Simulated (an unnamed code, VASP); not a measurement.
**One calculation of AlGa3N4, two programs**

Contents of INCAR:

```
SYSTEM = AlGa3N4
ALGO = Normal ; EDIFF = 1E-6
EDIFFG = -0.005 ; ENCUT = 600
GGA = CA ; IBRION = 2
ISIF = 3 ; ISMEAR = 0
LASPH = .True. ; LCHARG = .False.
LREAL = .False. ; LWAVE = .False.
NELM = 100 ; NSW = 100
PREC = Accurate ; SIGMA = 0.02
```

The input KPOINTS:

```
k-points
0
Gamma
  6 8 6
  0 0 0
```

The input POSCAR:

```
AlGa3N4
1.0
    5.1455897724      0.0000000000      0.0000000000
    0.0000000000      3.1670776200      0.0000000000
   -0.0037175149      0.0000000000      5.4836534091
Al Ga N
1 3 4
Direct
    0.0005010800      0.5000000000      0.6673044000
    0.4991393100      0.5000000000      0.3351465300
    0.4991348800      0.0000000000      0.8313261600
    0.9999082200      0.0000000000      0.1662408900
    0.1192384400      0.5000000000      0.3412971500
    0.1168290500      0.0000000000      0.8252645200
    0.6202470100      0.0000000000      0.1661509300
    0.6326020200      0.5000000000      0.6672704200
```

Input for the unnamed code:

```yaml
crystal:
  lattice:
    - [5.1455897724, 0.0, 0.0]
    - [0.0, 3.16707762, 0.0]
    - [-0.0037175149, 0.0, 5.4836534091]
  atoms:
    - { symbol: Al, position: [0.00050108, 0.5, 0.6673044] }
    - { symbol: Ga, position: [0.49913931, 0.5, 0.33514653] }
    - { symbol: Ga, position: [0.49913488, 0.0, 0.83132616] }
    - { symbol: Ga, position: [0.99990822, 0.0, 0.16624089] }
    - { symbol: "N", position: [0.11923844, 0.5, 0.34129715] }
    - { symbol: "N", position: [0.11682905, 0.0, 0.82526452] }
    - { symbol: "N", position: [0.62024701, 0.0, 0.16615093] }
    - { symbol: "N", position: [0.63260202, 0.5, 0.66727042] }
basis:
  ecutwfc: 420
kpoints:
  mp_grid: { grid: [6, 8, 6] }
hamiltonian:
  xc: lda
scf:
  occupations: { method: gaussian, width: 0.02 }
output:
  forces: true
  stress: true
  eigenvalues: true
  write_density: true
  write_potential: true
  elf: true
  volumetric_format: npy
relax:
  adjacent_minimum: "off"
  f_tol: 0.005
  max_steps: 80
  cell: { stress_tol: 0.05 }
```

Alike in both runs: task relaxation of cell and atoms; functional LDA; k mesh 6 × 8 × 6; occupations gaussian, width 0.02 eV; no spin polarisation.

|  | VASP | unnamed code |
| --- | --- | --- |
| version | VASP 6.6.1 | unnamed code |
| potentials or method | VASP PAW LDA potentials, release 64 (Al, Ga_d, N) | scalar-relativistic, plane waves, PAW |
| plane-wave cutoff (eV) | 600 | 420 |
| valence electrons in the cell | 62 | 62 |

The unnamed code gave:

| Item | Value |
| --- | --- |
| gap on the k mesh at the Fermi level, each at its own relaxed structure (eV) | 2.62 |
| relaxed volume (Å³/atom) | 10.85 |
| relaxed length of the cell vector where the two differ most in proportion (Å) | 5.427 |

Task: What did VASP give for the same quantities?

Result: gap on the k mesh at the Fermi level, each at its own relaxed structure (eV): 2.61; relaxed volume (Å³/atom): 10.89; relaxed length of the cell vector where the two differ most in proportion (Å): 5.435.

LDA's correlation is that of Perdew and Zunger in VASP and of Perdew and Wang (1992) in the unnamed code.

Run times:

|  | unnamed code | VASP |
| --- | --- | --- |
| wall time | 61 s | not given |
| run on | 4 threads | 1 core |
| processor | virtual AMD Turin (Zen 5) | virtual AMD Turin |
| launch command | `dft run input.yaml --threads 4 --pin off --max-ram 12288MiB --backend cpu --events-out ev --progress --plain --runs-dir out` | `mpirun -np 1 vasp_std > vasp.out` |

Each time is that of a single run on a shared host, so it is rough. The unnamed code's time covers its whole relaxation, of 8 steps. The unnamed code was a development build.
